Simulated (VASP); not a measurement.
# Si4C (F-43m) in VASP: notebook

The runs below take Si4C through single point, with PBE.

Everything below comes from runs of VASP 6.6.1. Logs are shortened: lines on timing, memory, paths and dates and some standing lists are left out, and cuts for length are marked.

## Step 1: The cell of the first run

The structure is cubic, space group F-43m (No. 216). The conventional cell has a = 6.790 Å, b = 6.790 Å, c = 6.790 Å, α = 90.00°, β = 90.00°, γ = 90.00°. Within 2.8 Å of Si (site symmetry 3m) lie 6 Si at 2.03 to 2.77 Å and 3 C at 2.78 Å. Within 3.7 Å of C (site symmetry -43m) lie 12 Si at 2.78 Å.

The cell was generated, and may not be a known phase.

## Step 2: Single point, PBE

The input, INCAR:

```
PREC     = Accurate       # precision mode
ENCUT    = 600            # plane-wave cutoff, eV
EDIFF    = 1E-6           # SCF threshold, eV
ISMEAR   = 0              # smearing method
SIGMA    = 0.1            # smearing width, eV
LREAL    = F              # projectors in reciprocal space
LASPH    = T              # aspherical terms in the spheres
NELM     = 120            # most SCF steps
ALGO     = Normal         # electronic algorithm
ISIF     = 2              # what is computed and relaxed
LWAVE    = F              # write WAVECAR
LCHARG   = T              # write CHGCAR
GGA      = PE             # functional
LELF     = T              # ELF
LVHAR    = T            
NBANDS   = 18             # bands
GGA_COMPAT= F
```

The input, KPOINTS:

```
Automatic mesh
0
Gamma
  4 4 4
```

The input, POSCAR:

```
Si4C
1.0
    0.0000000000      3.3948751600      3.3948751600
    3.3948751600      0.0000000000      3.3948751600
    3.3948751600      3.3948751600      0.0000000000
Si C
4 1
Direct
    0.3944163700      0.3944163700      0.3944163700
    0.3944163700      0.3944163700      0.8167509000
    0.3944163700      0.8167509000      0.3944163700
    0.8167509000      0.3944163700      0.3944163700
    0.7500000000      0.7500000000      0.7500000000
```

Potentials or basis: VASP PAW PBE potentials, release 64 (Si, C).

Run with:

```
cat potpaw_PBE.64/Si/POTCAR potpaw_PBE.64/C/POTCAR > POTCAR
mpirun -np 1 vasp_std > vasp.out
```

OUTCAR:

```text
PREC = Accurate
   ENCUT = 600
   EDIFF = 1E-6
   ISMEAR = 0
   LREAL = F
   LASPH = T
   NELM = 120
   ISIF = 2
   GGA = PE

 ion  position               nearest neighbor table
   1  0.394  0.394  0.394-   2 2.03   3 2.03   4 2.03   2 2.77   3 2.77   4 2.77
   2  0.394  0.394  0.817-   1 2.03   3 2.03   4 2.03   1 2.77   3 2.77   4 2.77
   3  0.394  0.817  0.394-   1 2.03   2 2.03   4 2.03   2 2.77   1 2.77   4 2.77
   4  0.817  0.394  0.394-   1 2.03   2 2.03   3 2.03   1 2.77   2 2.77   3 2.77
   5  0.750  0.750  0.750-

  LATTYP: Found a face centered cubic cell.
 ALAT       =     6.7897503200

  Lattice vectors:

 A1 = (   0.0000000000,   3.3948751600,   3.3948751600)
 A2 = (   3.3948751600,   0.0000000000,   3.3948751600)
 A3 = (   3.3948751600,   3.3948751600,   0.0000000000)

Analysis of symmetry for initial positions (statically):
=====================================================================
 Subroutine PRICEL returns:
 Original cell was already a primitive cell.

 Routine SETGRP: Setting up the symmetry group for a
 face centered cubic supercell.

 Subroutine GETGRP returns: Found 24 space group operations
 (whereof 24 operations were pure point group operations)
 out of a pool of 48 trial point group operations.

The static configuration has the point symmetry T_d .

Analysis of symmetry for dynamics (positions and initial velocities):
=====================================================================
 Subroutine PRICEL returns:
 Original cell was already a primitive cell.

 Routine SETGRP: Setting up the symmetry group for a
 face centered cubic supercell.

 Subroutine GETGRP returns: Found 24 space group operations
 (whereof 24 operations were pure point group operations)
 out of a pool of 48 trial point group operations.

The dynamic configuration has the point symmetry T_d .

 Subroutine INISYM returns: Found 24 space group operations
 (whereof 24 operations are pure point group operations),
 and found     1 'primitive' translations

----------------------------------------------------------------------------------------

                                     Primitive cell

  volume of cell :      78.2531

  direct lattice vectors                    reciprocal lattice vectors
     0.000000000  3.394875160  3.394875160    -0.147280821  0.147280821  0.147280821
     3.394875160  0.000000000  3.394875160     0.147280821 -0.147280821  0.147280821
     3.394875160  3.394875160  0.000000000     0.147280821  0.147280821 -0.147280821

  length of vectors
     4.801078494  4.801078494  4.801078494     0.255097865  0.255097865  0.255097865

  position of ions in fractional coordinates (direct lattice)
     0.394416370  0.394416370  0.394416370
     0.394416370  0.394416370  0.816750900
     0.394416370  0.816750900  0.394416370
     0.816750900  0.394416370  0.394416370
     0.750000000  0.750000000  0.750000000

  ion indices of the primitive-cell ions
   primitive index   ion index
                 1           1
                 2           2
                 3           3
                 4           4
                 5           5

----------------------------------------------------------------------------------------

 KPOINTS: Automatic mesh

Automatic generation of k-mesh.
 Grid dimensions read from file:
 generate k-points for:    4    4    4

 Generating k-lattice:

  Cartesian coordinates                     Fractional coordinates (reciprocal lattice)
    -0.036820205  0.036820205  0.036820205     0.250000000  0.000000000  0.000000000
     0.036820205 -0.036820205  0.036820205     0.000000000  0.250000000  0.000000000
     0.036820205  0.036820205 -0.036820205     0.000000000  0.000000000  0.250000000

  Length of vectors
     0.063774466  0.063774466  0.063774466

  Shift w.r.t. Gamma in fractional coordinates (k-lattice)
     0.000000000  0.000000000  0.000000000

 Subroutine IBZKPT returns following result:
 ===========================================

 Found      8 irreducible k-points:

 Following reciprocal coordinates:
            Coordinates               Weight
  0.000000  0.000000  0.000000      1.000000
  0.250000  0.000000  0.000000      8.000000
  0.500000  0.000000  0.000000      4.000000
  0.250000  0.250000  0.000000      6.000000
  0.500000  0.250000  0.000000     24.000000
 -0.250000  0.250000  0.000000     12.000000
  0.500000  0.500000  0.000000      3.000000
 -0.250000  0.500000  0.250000      6.000000
   k-points           NKPTS =      8   k-points in BZ     NKDIM =      8   number of bands    NBANDS=     18
   number of dos      NEDOS =    301   number of ions     NIONS =      5
   total plane-waves  NPLWV =  64000
   dimension x,y,z NGX =    40 NGY =   40 NGZ =   40
   dimension x,y,z NGXF=    80 NGYF=   80 NGZF=   80
   ions per type =               4   1
   NGX,Y,Z   is equivalent  to a cutoff of  13.85, 13.85, 13.85 a.u.
   NGXF,Y,Z  is equivalent  to a cutoff of  27.70, 27.70, 27.70 a.u.
 SYSTEM =  unknown system
   PREC   = accura    normal or accurate (medium, high low for compatibility)
   ISTART =      0    job   : 0-new  1-cont  2-samecut
   ICHARG =      2    charge: 1-file 2-atom 10-const
   ISPIN  =      1    spin polarized calculation?
   LNONCOLLINEAR =      F non collinear calculations
   LSORBIT =      F    spin-orbit coupling
   LASPH  =      T    aspherical Exc in radial PAW
   ENCUT  =  600.0 eV  44.10 Ry    6.64 a.u.   9.59  9.59  9.59*2*pi/ulx,y,z
   NELM   =    120;   NELMIN=  2; NELMDL= -5     # of ELM steps
   EDIFF  = 0.1E-05   stopping-criterion for ELM
   LREAL  =      F    real-space projection
   EDIFFG = 0.1E-04   stopping-criterion for IOM
   NSW    =      0    number of steps for IOM
   IBRION =     -1    ionic relax: 0-MD 1-quasi-New 2-CG
   NFREE  =      0    steps in history (QN), initial steepest desc. (CG)
   ISIF   =      2    stress and relaxation
   ISYM   =      2    0-nonsym 1-usesym 2-fastsym
   POTIM  = 0.5000    time-step for ionic-motion
   TEBEG  =    0.0;   TEEND  =   0.0 temperature during run
   PSTRESS=    0.0 pullay stress
   NELECT =      20.0000    total number of electrons
   NUPDOWN=      -1.0000    fix difference up-down
   EMIN   =  10.00;   EMAX   =-10.00  energy-range for DOS
   EFERMI =   0.00;   METHOD = LEGACY
   ISMEAR =     0;   SIGMA  =   0.10  broadening in eV -4-tet -1-fermi 0-gaus
   EFERMI_NEDOS =   21; number of points for ismear=-14 and -15
   IALGO  =     38    algorithm
   IMIX   =      4    mixing-type and parameters
     AMIX     =   0.40;   BMIX     =  1.00
     AMIX_MAG =   1.60;   BMIX_MAG =  1.00
  volume/ion in A,a.u.               =      15.65       105.62
  Fermi-wavevector in a.u.,A,eV,Ry     =   1.038925  1.963284 14.685665  1.079366
  Thomas-Fermi vector in A             =   2.173432
   LORBIT       =      0    0 simple, 1 ext, 2 COOP (PROOUT), +10 PAW based schemes
   GGA     = PE    functional components
   LHFCALC =     F    Hartree Fock is set to
   AEXX    =    0.0000 exact exchange contribution
   IVDW    =     0    specifies the selected vdW correction
   LEPSILON=     F    determine dielectric tensor
   LRPA    =     F    only Hartree local field effects (RPA)
 non-spin polarized calculation
 Gauss-broadening in eV      SIGMA  =   0.10
  energy-cutoff  :      600.00
  volume of cell :       78.25
 maximum number of plane-waves:      2637
 NGX is ok and might be reduce to    40

 number of electron      20.0000000 magnetization

 Free energy of the ion-electron system (eV)
  ---------------------------------------------------
  ext. energy  EPLUGINS =         0.00000000
  ---------------------------------------------------
  free energy    TOTEN  =       -17.70239914 eV

  energy without entropy =      -17.66812826  energy(sigma->0) =      -17.68526370

 E-fermi :   7.0894     XC(G=0): -10.1274

 val. band max:        7.0327363080   @ k =  -0.2500   0.2500   0.0000
 cond. band min:       7.0930058443   @ k =   0.5000   0.2500   0.0000
 fundamental gap:      0.0602695363
 Fermi energy:         7.0893739073

 k-point     1 :       0.0000    0.0000    0.0000
  band No.  band energies     occupation
      1      -8.3798      2.00000
      2      -2.1095      2.00000
      3       0.4417      2.00000
      4       1.0458      2.00000
      5       1.0458      2.00000
      6       1.0458      2.00000
[... 10 lines left out ...]
     17      13.5957      0.00000
     18      13.5957      0.00000

 k-point     2 :       0.2500    0.0000    0.0000
  band No.  band energies     occupation
      1      -8.0916      2.00000
      2      -2.9238      2.00000
      3      -0.8223      2.00000
      4       0.6654      2.00000
      5       0.6654      2.00000
      6       1.8474      2.00000
[... 10 lines left out ...]
     17      12.8876      0.00000
     18      12.8876      0.00000

 k-point     3 :       0.5000    0.0000    0.0000
  band No.  band energies     occupation
      1      -7.7216      2.00000
      2      -3.7755      2.00000
      3      -1.4445      2.00000
      4       0.4118      2.00000
      5       0.4118      2.00000
      6       2.8725      2.00000
[... 10 lines left out ...]
     17      12.4862      0.00000
     18      12.9012      0.00000

 k-point     4 :       0.2500    0.2500    0.0000
  band No.  band energies     occupation
      1      -7.9917      2.00000
      2      -3.0723      2.00000
      3      -0.6710      2.00000
      4       0.0503      2.00000
      5       0.0503      2.00000
      6       2.1161      2.00000
[... 10 lines left out ...]
     17      12.8482      0.00000
     18      12.8713      0.00000

 k-point     5 :       0.5000    0.2500    0.0000
  band No.  band energies     occupation
      1      -7.6098      2.00000
      2      -3.6708      2.00000
      3      -2.0689      2.00000
      4      -0.1418      2.00000
      5       0.6916      2.00000
      6       2.5500      2.00000
[... 10 lines left out ...]
     17      12.4401      0.00000
     18      13.1430      0.00000

 k-point     6 :      -0.2500    0.2500    0.0000
  band No.  band energies     occupation
      1      -7.7425      2.00000
      2      -3.4240      2.00000
      3      -2.1000      2.00000
      4       0.3534      2.00000
      5       0.9977      2.00000
      6       1.9989      2.00000
[... 10 lines left out ...]
     17      13.3634      0.00000
     18      13.4936      0.00000

 k-point     7 :       0.5000    0.5000    0.0000
  band No.  band energies     occupation
      1      -7.4731      2.00000
      2      -3.9732      2.00000
      3      -1.2912      2.00000
      4      -0.5212      2.00000
      5      -0.5212      2.00000
      6       2.0805      2.00000
[... 10 lines left out ...]
     17      12.8793      0.00000
     18      12.8793      0.00000

 k-point     8 :      -0.2500    0.5000    0.2500
  band No.  band energies     occupation
      1      -7.4684      2.00000
      2      -3.7087      2.00000
      3      -2.4934      2.00000
      4      -0.7564      2.00000
      5       1.7144      2.00000
      6       2.5668      2.00000
[... 10 lines left out ...]
     17      12.7058      0.00000
     18      13.3573      0.00000

------------------------ aborting loop because EDIFF is reached ----------------------------------------

  FORCE on cell =-STRESS in cart. coord.  units (eV):
  Direction    XX          YY          ZZ          XY          YZ          ZX
  --------------------------------------------------------------------------------------
  -------------------------------------------------------------------------------------
  Total       15.7984520     15.7984520     15.7984520      0.0000000      0.0000000      0.0000000
  in kB      323.4623189    323.4623189    323.4623189      0.0000000      0.0000000      0.0000000
  external PRESSURE =     323.4623189 kB  Pullay stress =       0.0000000 kB

 VOLUME and BASIS-vectors are now :
 -----------------------------------------------------------------------------
  energy-cutoff  :      600.00
  volume of cell :       78.25
      direct lattice vectors                 reciprocal lattice vectors
     0.000000000  3.394875160  3.394875160    -0.147280821  0.147280821  0.147280821
     3.394875160  0.000000000  3.394875160     0.147280821 -0.147280821  0.147280821
     3.394875160  3.394875160  0.000000000     0.147280821  0.147280821 -0.147280821

 POSITION                                       TOTAL-FORCE (eV/Angst)
 -----------------------------------------------------------------------------------
      2.67799      2.67799      2.67799        -7.432807     -7.432807     -7.432807
      4.11176      4.11176      2.67799         7.432807      7.432807     -7.432807
      4.11176      2.67799      4.11176         7.432807     -7.432807      7.432807
      2.67799      4.11176      4.11176        -7.432807      7.432807      7.432807
      5.09231      5.09231      5.09231        -0.000000     -0.000000     -0.000000
 -----------------------------------------------------------------------------------
    total drift:                               -0.000003     -0.000003     -0.000003

  FREE ENERGIE OF THE ION-ELECTRON SYSTEM (eV)
  ---------------------------------------------------
  free  energy   TOTEN  =       -17.7023991372 eV

  energy  without entropy=      -17.6681282554  energy(sigma->0) =      -17.68526370
```

Wall time 19 s (1 thread of Intel Xeon 8481C, shared host); peak memory 0.23 GiB.

What came out:

| Quantity | Value |
| --- | --- |
| Free energy | -17.7024 eV |
| Pressure | 32.3 GPa |
| Largest force | 12.874 eV/Å |
| Band gap on the k mesh | zero (bands 10 and 11 overlap by 1.63 eV) |

Forces in eV/Å, atoms in the order of the input:
```
Si  -7.433 -7.433 -7.433
Si   7.433  7.433 -7.433
Si   7.433 -7.433  7.433
Si  -7.433  7.433  7.433
C    0.000  0.000  0.000
```

Caveat: the k points lie up to 0.40 Å⁻¹ apart, too coarse for converged energies and pressures of a metal; forces of over 1 eV/Å act on the atoms, so gaps and moduli don't describe the material at rest.

## Step 3: Single point, PBE, collinear spin

The input, INCAR:

```
ALGO = Normal
EDIFF = 1E-6
ENCUT = 600
GGA = PE
GGA_COMPAT = F
ISIF = 2
ISMEAR = 0
ISPIN = 2
LASPH = T
LCHARG = T
LELF = T
LORBIT = 11
LREAL = F
LVHAR = T
LWAVE = F
MAGMOM = 0 0 0 0 1
NBANDS = 22
NELM = 200
PREC = Accurate
SIGMA = 0.1
```

The input, KPOINTS:

```
k-points
0
Gamma
  4 4 4
```

POSCAR is that of step 2.

Potentials or basis: VASP PAW PBE potentials, release 64 (Si, C).

Run with:

```
cat potpaw_PBE.64/Si/POTCAR potpaw_PBE.64/C/POTCAR > POTCAR
mpirun -np 1 vasp_std > vasp.out
```

OUTCAR:

```text
EDIFF = 1E-6
   ENCUT = 600
   GGA = PE
   ISIF = 2
   ISMEAR = 0
   ISPIN = 2
   LASPH = T
   LORBIT = 11
   LREAL = F
   NELM = 200
   PREC = Accurate

 ion  position               nearest neighbor table
   1  0.394  0.394  0.394-   2 2.03   3 2.03   4 2.03   2 2.77   3 2.77   4 2.77
   2  0.394  0.394  0.817-   1 2.03   3 2.03   4 2.03   1 2.77   3 2.77   4 2.77
   3  0.394  0.817  0.394-   1 2.03   2 2.03   4 2.03   2 2.77   1 2.77   4 2.77
   4  0.817  0.394  0.394-   1 2.03   2 2.03   3 2.03   1 2.77   2 2.77   3 2.77
   5  0.750  0.750  0.750-

  LATTYP: Found a face centered cubic cell.
 ALAT       =     6.7897503200

  Lattice vectors:

 A1 = (   0.0000000000,   3.3948751600,   3.3948751600)
 A2 = (   3.3948751600,   0.0000000000,   3.3948751600)
 A3 = (   3.3948751600,   3.3948751600,   0.0000000000)

Analysis of symmetry for initial positions (statically):
[... 592 lines left out ...]
  Direction    XX          YY          ZZ          XY          YZ          ZX
  --------------------------------------------------------------------------------------
  -------------------------------------------------------------------------------------
  Total       15.8725942     15.8725942     15.8725942      0.0000000      0.0000000      0.0000000
  in kB      324.9803288    324.9803288    324.9803288      0.0000000      0.0000000      0.0000000
  external PRESSURE =     324.9803288 kB  Pullay stress =       0.0000000 kB

 VOLUME and BASIS-vectors are now :
 -----------------------------------------------------------------------------
  energy-cutoff  :      600.00
  volume of cell :       78.25
      direct lattice vectors                 reciprocal lattice vectors
     0.000000000  3.394875160  3.394875160    -0.147280821  0.147280821  0.147280821
     3.394875160  0.000000000  3.394875160     0.147280821 -0.147280821  0.147280821
     3.394875160  3.394875160  0.000000000     0.147280821  0.147280821 -0.147280821

 POSITION                                       TOTAL-FORCE (eV/Angst)
 -----------------------------------------------------------------------------------
      2.67799      2.67799      2.67799        -7.425151     -7.425151     -7.425151
      4.11176      4.11176      2.67799         7.425151      7.425151     -7.425151
      4.11176      2.67799      4.11176         7.425151     -7.425151      7.425151
      2.67799      4.11176      4.11176        -7.425151      7.425151      7.425151
      5.09231      5.09231      5.09231        -0.000000      0.000000      0.000000
 -----------------------------------------------------------------------------------
    total drift:                               -0.000003     -0.000003     -0.000003

  FREE ENERGIE OF THE ION-ELECTRON SYSTEM (eV)
  ---------------------------------------------------
  free  energy   TOTEN  =       -17.7128855923 eV

  energy  without entropy=      -17.6964063648  energy(sigma->0) =      -17.70464598

 total charge

# of ion       s       p       d       tot
------------------------------------------
    1        0.837   0.977   0.000   1.814
    2        0.837   0.977   0.000   1.814
    3        0.837   0.977   0.000   1.814
    4        0.837   0.977   0.000   1.814
    5        1.047   0.985   0.000   2.032
--------------------------------------------------
tot          4.394   4.894   0.000   9.287

 magnetization (x)

# of ion       s       p       d       tot
------------------------------------------
    1        0.016   0.010   0.000   0.026
    2        0.016   0.010   0.000   0.026
    3        0.016   0.010   0.000   0.026
    4        0.016   0.010   0.000   0.026
    5        0.014   0.240   0.000   0.254
--------------------------------------------------
tot          0.079   0.281   0.000   0.360
```

stdout:

```text
POSCAR found type information on POSCAR SiC
 POSCAR found :  2 types and       5 ions
 scaLAPACK will be used
 LDA part: xc-table for (Slater+PW92), standard interpolation
 POSCAR, INCAR and KPOINTS ok, starting setup
 FFT: planning ... GRIDC
 FFT: planning ... GRID_SOFT
 FFT: planning ... GRID
 WAVECAR not read
 entering main loop
```

It took 48 s on 1 thread of Intel Xeon 8481C, shared host; peak memory 0.28 GiB.

Results:

```
Free energy                                           : -17.7129 eV
Pressure                                              : 32.5 GPa
Largest force                                         : 12.861 eV/Å
Net moment                                            : 0.71 μB per cell
Site moments                                          : Si +0.03; C +0.25 μB
Valence electrons inside the program's atomic spheres : Si 1.81; C 2.03
```

Forces on the atoms (eV/Å):
```
Si  -7.425 -7.425 -7.425
Si   7.425  7.425 -7.425
Si   7.425 -7.425  7.425
Si  -7.425  7.425  7.425
C    0.000  0.000  0.000
```

Caveat: the k points lie up to 0.40 Å⁻¹ apart; a moment this small can come from the mesh or the smearing; forces of over 1 eV/Å act on the atoms, so gaps and moduli don't describe the material at rest.

The gap in the log of VASP goes by the Fermi energy; the results here count the filled bands.